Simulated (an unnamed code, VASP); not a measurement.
## One calculation of MgSiN, two programs

```
Mg Si N
1.0
     2.96384    0.00000    0.00000
     0.00000    3.81133    0.00000
     0.00000    0.00000    8.54267
Mg Si N
2 2 2
Direct
  0.50000 0.50000 0.87362
  0.00000 0.00000 0.12638
  0.00000 0.50000 0.58322
  0.50000 0.00000 0.41678
  0.50000 0.50000 0.45790
  0.00000 0.00000 0.54210
```

Change from the starting cell: species swapped into the TiBrO type (Pmmn, No. 59).

Alike in both runs: functional PBE; k mesh 12 × 10 × 6; occupations gaussian, width 0.1 eV; no spin polarisation.

The unnamed code relaxed the structure, and its values are those at the end. VASP's run is a single point on that final structure, the one shown.

```csv
,VASP,unnamed code
version,VASP 6.6.1,unnamed code
potentials or method,"VASP PAW PBE potentials, release 64 (Mg, Si, N)","scalar-relativistic, plane waves, PAW"
plane-wave cutoff (eV),520,420
valence electrons in the cell,22,38
```

VASP gave:

```
gap on the k mesh at the Fermi level (eV) : none
pressure (GPa)                            : -0.1
```

What did the unnamed code give for the same quantities?

gap on the k mesh at the Fermi level (eV): none; pressure (GPa): 0.0.

A gap of «none» marks a metal or a gap that the smearing closes. VASP's potentials hold 22 valence electrons a cell and the unnamed code's 38, so a difference there can come from the potentials and not from the codes.

How long it took:

- unnamed code: 47 s of wall time on 1 thread of an Intel Xeon 6975P-C (Granite Rapids), started by `dft run input.yaml --threads 1 --pin off --max-ram 2560MiB --backend cpu --events-out ev --progress --plain --runs-dir out`.

Each run was timed once on a shared host, so it is rough. The unnamed code's time covers its whole relaxation, of 4 steps. The unnamed code was a development build. These times show the scale of the cost.
